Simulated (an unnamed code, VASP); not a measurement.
Two plane-wave programs on Si

```
Si
1.0
     4.09529    0.00000    0.00000
    -2.04765    3.54663    0.00000
     0.00000    0.00000    5.41930
Si
4
Cartesian
  0.0000 2.3644 0.4192
  2.0476 1.1822 3.1288
  0.0000 2.3644 2.2905
  2.0476 1.1822 5.0001
```

Alike in both runs: task single point; functional LDA; k mesh 12 × 12 × 6; occupations gaussian, width 0.03 eV; no spin polarisation.

|  | VASP | unnamed code |
| --- | --- | --- |
| version | VASP 6.6.1 | unnamed code |
| potentials or method | VASP PAW LDA potentials, release 64 (Si) | scalar-relativistic, plane waves, PAW |
| plane-wave cutoff (eV) | 520 | 420 |
| valence electrons in the cell | 16 | 16 |

The unnamed code gave:

- gap on the k mesh at the Fermi level (eV): none
- pressure (GPa): 18.9
- traceless stress, the component that is largest in VASP (GPa): 68.11
- rms of the force components (eV/Å): 6.250

Problem. Which values does VASP return?

Solution. gap on the k mesh at the Fermi level (eV): none; pressure (GPa): 18.8; traceless stress, the component that is largest in VASP (GPa): 67.84; rms of the force components (eV/Å): 6.204.

The unnamed code warns that its potentials were made for another functional, while VASP's fit it. LDA's correlation is that of Perdew and Zunger in VASP and of Perdew and Wang (1992) in the unnamed code. Atom by atom the forces differ by 0.045 eV/Å (rms over components). A gap of «none» marks a metal or a gap that the smearing closes.

Run times:

- unnamed code: 4.8 s of wall time on 2 threads of an Arm Neoverse N1, started by `dft run input.yaml --threads 2 --pin off --max-ram 4096MiB --backend cpu --events-out ev --progress --plain --runs-dir out`.

Each time is that of a single run on a shared host, so it is rough. A time includes anything else that the run computed. The unnamed code was a development build. These times show the scale of the cost.
